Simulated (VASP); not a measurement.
# LiPr3N2 in VASP: further runs

Runs on LiPr3N2. Level: PBE. Tasks: relaxation of cell and atoms, single point.

Program: VASP 6.6.1. These are calculated values, not measurements. Logs are shortened: lines on timing, memory, paths and dates and some standing lists are left out, and cuts for length are marked.

### 1 The cell of the first run

It takes space group I4/mmm (No. 139, tetragonal). Conventional cell: a = 4.908 Å, b = 4.908 Å, c = 12.080 Å, α = 90.00°, β = 90.00°, γ = 90.00°. Li (site symmetry 4/mmm) has 12 Pr at 3.47 to 3.89 Å and 10 N at 3.66 to 4.21 Å within 4.6 Å. Pr (site symmetry -4m2) has 4 N at 2.54 Å within 3.3 Å. Within 3.1 Å of Pr (site symmetry 4/mmm) lie 2 N at 2.38 Å. Within 3.1 Å of N (site symmetry 4mm) lie 5 Pr at 2.38 to 2.54 Å.

The cell was generated, and may not be a known phase.

### 2 Relaxation of cell and atoms, PBE

Input file INCAR:

```
SYSTEM = LiPr3N2
ALGO = Normal ; EDIFF = 1E-7
EDIFFG = -0.04 ; ENCUT = 750
GGA = PE ; GGA_COMPAT = .FALSE.
IBRION = 2 ; ISIF = 3
ISMEAR = 0 ; LASPH = .TRUE.
LCHARG = .FALSE. ; LMAXMIX = 6
LREAL = .FALSE. ; LWAVE = .FALSE.
NELM = 200 ; NELMIN = 4
NSW = 90 ; PREC = Accurate
SIGMA = 0.1
```

Input file KPOINTS:

```
k-points
0
G
  6 6 6
  0 0 0
```

Input file POSCAR:

```
LiPr3N2
1.0
   -2.4541750578      2.4541750578      6.0401231313
    2.4541750578     -2.4541750578      6.0401231313
    2.4541750578      2.4541750578     -6.0401231313
Li Pr N
1 3 2
Direct
    0.0000000000      0.0000000000      0.0000000000
    0.7500000000      0.2500000000      0.5000000000
    0.2500000000      0.7500000000      0.5000000000
    0.5000000000      0.5000000000      0.0000000000
    0.6971124921      0.6971124921      0.0000000000
    0.3028875079      0.3028875079      0.0000000000
```

Potentials or basis: VASP PAW PBE potentials, release 64 (Li_sv, Pr_3, N), 4f in core.

Run with:

```
$ cat potpaw_PBE.64/Li_sv/POTCAR potpaw_PBE.64/Pr_3/POTCAR potpaw_PBE.64/N/POTCAR > POTCAR
$ mpirun -np 1 vasp_std > vasp.out
```

OUTCAR:

```text
SYSTEM = LiPr3N2
   EDIFF = 1E-7
   EDIFFG = -0.04
   ENCUT = 750
   GGA = PE
   IBRION = 2
   ISIF = 3
   ISMEAR = 0
   LASPH = .TRUE.
   LREAL = .FALSE.
   NELM = 200
   NELMIN = 4
   NSW = 90
   PREC = Accurate

 ion  position               nearest neighbor table
   1  0.000  0.000  0.000-
   2  0.750  0.250  0.500-   6 2.54   5 2.54   6 2.54   5 2.54   3 3.47   3 3.47   3 3.47   3 3.47
                             4 3.89   4 3.89   4 3.89   4 3.89
   3  0.250  0.750  0.500-   6 2.54   5 2.54   6 2.54   5 2.54   2 3.47   2 3.47   2 3.47   2 3.47
                             4 3.89   4 3.89   4 3.89   4 3.89
   4  0.500  0.500  0.000-   5 2.38   6 2.38   2 3.89   3 3.89   3 3.89   2 3.89   2 3.89   3 3.89
                             3 3.89   2 3.89
   5  0.697  0.697  0.000-   4 2.38   2 2.54   3 2.54   2 2.54   3 2.54
   6  0.303  0.303  0.000-   4 2.38   3 2.54   2 2.54   3 2.54   2 2.54

  LATTYP: Found a body centered tetragonal cell.
 ALAT       =     4.9083501156
 C/A-ratio  =     2.4611623006

  Lattice vectors:

 A1 = (  -2.4541750578,   2.4541750578,   6.0401231313)
 A2 = (   2.4541750578,  -2.4541750578,   6.0401231313)
 A3 = (   2.4541750578,   2.4541750578,  -6.0401231313)

Analysis of symmetry for initial positions (statically):
=====================================================================
 Subroutine PRICEL returns:
 Original cell was already a primitive cell.

 Routine SETGRP: Setting up the symmetry group for a
 body centered tetragonal supercell.

 Subroutine GETGRP returns: Found 16 space group operations
 (whereof 16 operations were pure point group operations)
 out of a pool of 16 trial point group operations.

The static configuration has the point symmetry D_4h.

Analysis of symmetry for dynamics (positions and initial velocities):
=====================================================================
 Subroutine PRICEL returns:
 Original cell was already a primitive cell.

 Routine SETGRP: Setting up the symmetry group for a
 body centered tetragonal supercell.

 Subroutine GETGRP returns: Found 16 space group operations
 (whereof 16 operations were pure point group operations)
 out of a pool of 16 trial point group operations.

The dynamic configuration has the point symmetry D_4h.

 Subroutine INISYM returns: Found 16 space group operations
 (whereof 16 operations are pure point group operations),
[... 104 lines left out ...]
   EDIFF  = 0.1E-06   stopping-criterion for ELM
   LREAL  =      F    real-space projection
   EDIFFG = -.4E-01   stopping-criterion for IOM
   NSW    =     90    number of steps for IOM
   IBRION =      2    ionic relax: 0-MD 1-quasi-New 2-CG
   NFREE  =      1    steps in history (QN), initial steepest desc. (CG)
   ISIF   =      3    stress and relaxation
   ISYM   =      2    0-nonsym 1-usesym 2-fastsym
   POTIM  = 0.5000    time-step for ionic-motion
   TEBEG  =    0.0;   TEEND  =   0.0 temperature during run
   PSTRESS=    0.0 pullay stress
   NELECT =      46.0000    total number of electrons
   NUPDOWN=      -1.0000    fix difference up-down
   EMIN   =  10.00;   EMAX   =-10.00  energy-range for DOS
   EFERMI =   0.00;   METHOD = LEGACY
   ISMEAR =     0;   SIGMA  =   0.10  broadening in eV -4-tet -1-fermi 0-gaus
   EFERMI_NEDOS =   21; number of points for ismear=-14 and -15
   IALGO  =     38    algorithm
   IMIX   =      4    mixing-type and parameters
     AMIX     =   0.40;   BMIX     =  1.00
     AMIX_MAG =   1.60;   BMIX_MAG =  1.00
  volume/ion in A,a.u.               =      24.25       163.67
  Fermi-wavevector in a.u.,A,eV,Ry     =   1.115206  2.107434 16.921358  1.243685
  Thomas-Fermi vector in A             =   2.251809
   LORBIT       =      0    0 simple, 1 ext, 2 COOP (PROOUT), +10 PAW based schemes
   GGA     = PE    functional components
   LHFCALC =     F    Hartree Fock is set to
   AEXX    =    0.0000 exact exchange contribution
   IVDW    =     0    specifies the selected vdW correction
   LEPSILON=     F    determine dielectric tensor
   LRPA    =     F    only Hartree local field effects (RPA)
 conjugate gradient relaxation of ions
 non-spin polarized calculation
 Gauss-broadening in eV      SIGMA  =   0.10
  energy-cutoff  :      750.00
  volume of cell :      145.52
 maximum number of plane-waves:      6830
 NGX is ok and might be reduce to    64
   NGX = 31   NGY = 31   NGZ = 31

--------------------------------------- Ionic step        1  -------------------------------------------

 number of electron      46.0000000 magnetization

 Free energy of the ion-electron system (eV)
  ---------------------------------------------------
  ext. energy  EPLUGINS =         0.00000000
  ---------------------------------------------------
  free energy    TOTEN  =       -37.05934585 eV

  energy without entropy =      -37.04224625  energy(sigma->0) =      -37.05079605

------------------------ aborting loop because EDIFF is reached ----------------------------------------

  FORCE on cell =-STRESS in cart. coord.  units (eV):
  Direction    XX          YY          ZZ          XY          YZ          ZX
  --------------------------------------------------------------------------------------
  -------------------------------------------------------------------------------------
  Total        0.0921483      0.0921483     -0.0837444      0.0000000     -0.0000000      0.0000000
  in kB        1.0145678      1.0145678     -0.9220394      0.0000000     -0.0000000      0.0000000
  external PRESSURE =       0.3690321 kB  Pullay stress =       0.0000000 kB
[... 107 lines left out ...]
--------------------------------------- Ionic step        4  -------------------------------------------

 number of electron      46.0000000 magnetization

 Free energy of the ion-electron system (eV)
  ---------------------------------------------------
  ext. energy  EPLUGINS =         0.00000000
  ---------------------------------------------------
  free energy    TOTEN  =       -37.06046864 eV

  energy without entropy =      -37.04409212  energy(sigma->0) =      -37.05228038

 E-fermi :   3.0423     XC(G=0):  -9.2378

 val. band max:        3.0055454907   @ k =  -0.1667  -0.3333   0.1667
 cond. band min:       3.0546345994   @ k =   0.5000   0.5000   0.5000
 fundamental gap:      0.0490891088
 Fermi energy:         3.0423183402

 k-point     1 :       0.0000    0.0000    0.0000
  band No.  band energies     occupation
      1     -43.5465      2.00000
      2     -33.1332      2.00000
      3     -33.0332      2.00000
      4     -32.8558      2.00000
      5     -15.7375      2.00000
      6     -15.4640      2.00000
[... 709 lines left out ...]
     26       4.7041      0.00000
     27       4.7531      0.00000

 [... further k-points ...]
[... 5 lines left out ...]
  --------------------------------------------------------------------------------------
  -------------------------------------------------------------------------------------
  Total       -0.1725539     -0.1725539     -0.1890705      0.0000000      0.0000000      0.0000000
  in kB       -1.8954945     -1.8954945     -2.0769277      0.0000000      0.0000000      0.0000000
  external PRESSURE =      -1.9559722 kB  Pullay stress =       0.0000000 kB
[... 21 lines left out ...]
  FREE ENERGIE OF THE ION-ELECTRON SYSTEM (eV)
  ---------------------------------------------------
  free  energy   TOTEN  =       -37.0604686370 eV

  energy  without entropy=      -37.0440921167  energy(sigma->0) =      -37.05228038

 reached required accuracy - stopping structural energy minimisation
```

OSZICAR:

```text
N       E                     dE             d eps       ncg     rms          rms(c)
DAV:   1     0.452818283917E+03    0.45282E+03   -0.25801E+04  1620   0.208E+03
[... 38 lines left out ...]
DAV:   2    -0.370605094574E+02    0.14267E-03   -0.80894E-04  2282   0.172E-01    0.381E-02
DAV:   3    -0.370604655196E+02    0.43938E-04   -0.10408E-04  2280   0.714E-02    0.165E-02
DAV:   4    -0.370604621633E+02    0.33563E-05   -0.62764E-05  2639   0.389E-02    0.872E-03
DAV:   5    -0.370604641668E+02   -0.20035E-05   -0.41708E-06  2259   0.117E-02    0.631E-03
DAV:   6    -0.370604679227E+02   -0.37559E-05   -0.21982E-06  2277   0.874E-03    0.202E-03
DAV:   7    -0.370604685744E+02   -0.65167E-06   -0.88951E-07  2483   0.480E-03    0.542E-04
DAV:   8    -0.370604686370E+02   -0.62611E-07   -0.68105E-08   917   0.154E-03
   4 F= -.37060469E+02 E0= -.37052280E+02  d E =-.203992E-03
```

CONTCAR:

```text
LiPr3N2
   1.00000000000000
    -2.4609775164940566    2.4609775164940566    6.0205697341119491
     2.4609775164940566   -2.4609775164940566    6.0205697341119491
     2.4609775164940566    2.4609775164940566   -6.0205697341119491
  Li              Pr              N
     1     3     2
Direct
     0.0000000000000000    0.0000000000000000    0.0000000000000000
     0.7500000000000000    0.2500000000000000    0.5000000000000000
     0.2500000000000000    0.7500000000000000    0.5000000000000000
     0.5000000000000000    0.5000000000000000    0.0000000000000000
     0.6981249771257970    0.6981249771257970    1.0000000000000000
     0.3018750228742029    0.3018750228742029    0.0000000000000000

  0.00000000E+00  0.00000000E+00  0.00000000E+00
  0.00000000E+00  0.00000000E+00  0.00000000E+00
  0.00000000E+00  0.00000000E+00  0.00000000E+00
  0.00000000E+00  0.00000000E+00  0.00000000E+00
  0.00000000E+00  0.00000000E+00  0.00000000E+00
  0.00000000E+00  0.00000000E+00  0.00000000E+00
```

Run time: 11 min. Hardware: 1 thread of Intel Xeon 6975P-C (Granite Rapids), shared host; peak memory 0.73 GiB.

What came out:

```
Free energy                           : -37.0605 eV
Relaxed volume                        : 24.31 Å³/atom
Relaxed cell                          : a = 6.954 Å, b = 6.954 Å, c = 6.954 Å, α = 138.55°, β = 138.55°, γ = 60.06°
Space group after relaxing (to 0.1 Å) : I4/mmm (No. 139)
Energy gained by relaxing             : 0.2 meV/atom
Ionic steps                           : 4
Pressure after relaxing               : -0.2 GPa
Largest force after relaxing          : 0.010 eV/Å
Band gap on the k mesh                : zero (bands 23 and 24 overlap by 0.32 eV)
```

Forces in eV/Å, atoms in the order of the input:
```
Li   0.000  0.000  0.000
Pr   0.000  0.000  0.000
Pr   0.000  0.000  0.000
Pr   0.000  0.000  0.000
N    0.000  0.000  0.010
N    0.000  0.000 -0.010
```

Step by step:
| step | energy change (eV) | largest force (eV/Å) | pressure (GPa) | volume (Å³) |
| --- | --- | --- | --- | --- |
| 1 | 0.0000 | 0.0597 | 0.04 | 145.52 |
| 2 | -0.0005 | 0.0477 | -0.04 | 145.64 |
| 3 | -0.0009 | 0.0153 | -0.25 | 145.95 |
| 4 | -0.0011 | 0.0104 | -0.20 | 145.85 |

Final structure:
```xyz
6
Lattice="-2.4610 2.4610 6.0206 2.4610 -2.4610 6.0206 2.4610 2.4610 -6.0206" Properties=species:S:1:pos:R:3 pbc="T T T"
Li    0.0000    0.0000    0.0000
Pr    0.0000    2.4610    3.0103
Pr    2.4610    0.0000    3.0103
Pr    0.0000    0.0000    6.0206
N     2.4610    2.4610    2.3857
N     0.0000    0.0000    3.6349
```

Caveat: spin-orbit coupling is left out, which moves the levels of the heavy elements; the 4f electrons are frozen in the core, so they carry no moment and show no levels; the run has no spin polarisation. With open d or f shells a metallic result of PBE can be an artefact of self-interaction; +U or a hybrid may open a gap.

### 3 Single point, PBE

This run uses another cell than the first one, of 22.03 Å³/atom.

Input file INCAR:

```
ALGO = Normal
EDIFF = 1E-6
ENCUT = 750
GGA = PE
GGA_COMPAT = F
ISIF = 2
ISMEAR = 0
LASPH = T
LCHARG = F
LMAXMIX = 6
LREAL = F
LWAVE = F
NBANDS = 32
NELM = 200
PREC = Accurate
SIGMA = 0.2
```

Input file KPOINTS:

```
k-points
0
Gamma
  4 4 4
```

Input file POSCAR:

```
LiPr3N2
1.0
   -2.5872481711      2.5872481711      4.9371986900
    2.5872481711     -2.5872481711      4.9371986900
    2.5872481711      2.5872481711     -4.9371986900
Li Pr N
1 3 2
Direct
    0.4581804358      0.4581804358      0.0000000000
    0.7082529459      0.2082529459      0.5000000000
    0.2082529459      0.7082529459      0.5000000000
   -0.0419416014     -0.0419416014      0.0000000000
    0.9586302469      0.4586302469      0.5000000000
    0.4586302469      0.9586302469      0.5000000000
```

Potentials or basis: VASP PAW PBE potentials, release 64 (Li_sv, Pr_3, N), 4f in core.

Run with:

```
$ cat potpaw_PBE.64/Li_sv/POTCAR potpaw_PBE.64/Pr_3/POTCAR potpaw_PBE.64/N/POTCAR > POTCAR
$ mpirun -np 1 vasp_std > vasp.out
```

It took 1.8 min on 1 thread of Intel Xeon 6975P-C (Granite Rapids), shared host; peak memory 0.43 GiB.

It converged, with:

```
Free energy            : -35.3948 eV
Pressure               : -0.3 GPa
Largest force          : 0.010 eV/Å
Band gap on the k mesh : zero (bands 23 and 24 overlap by 0.62 eV)
```

Forces on the atoms (eV/Å):
```
Li   0.000  0.000  0.008
Pr   0.000  0.000 -0.006
Pr   0.000  0.000 -0.006
Pr   0.000  0.000  0.010
N    0.000  0.000 -0.003
N    0.000  0.000 -0.003
```

Stress tensor (GPa, compression positive):
```
-0.22  0.00  0.00
 0.00 -0.22  0.00
 0.00  0.00 -0.47
```

Levels at points of the mesh, in eV from the Fermi level:
| k point | band 20 | band 21 | band 22 | band 23 | band 24 | band 25 | band 26 | band 27 |
| --- | --- | --- | --- | --- | --- | --- | --- | --- |
| (0.00, 0.00, 0.00) | -1.03 | -0.52 | -0.25 | -0.25 | -0.15 | 1.40 | 1.40 | 3.31 |
| (0.50, 0.00, 0.00) | -1.42 | -0.86 | -0.74 | 0.28 | 0.50 | 1.11 | 1.65 | 1.94 |
| (0.50, 0.50, 0.00) | -0.55 | -0.51 | -0.38 | -0.25 | 0.46 | 0.50 | 1.83 | 2.26 |
| (0.50, 0.50, 0.50) | -1.57 | -0.56 | -0.56 | -0.18 | -0.18 | -0.11 | 0.10 | 2.33 |

Caveat: spin-orbit coupling is left out, which moves the levels of the heavy elements; the 4f electrons are frozen in the core, so they carry no moment and show no levels; the run has no spin polarisation. Spin polarisation is off, so any magnetic state and its effect on volume and gap are missing.

The gap in the log of VASP goes by the Fermi energy; the results here count the filled bands.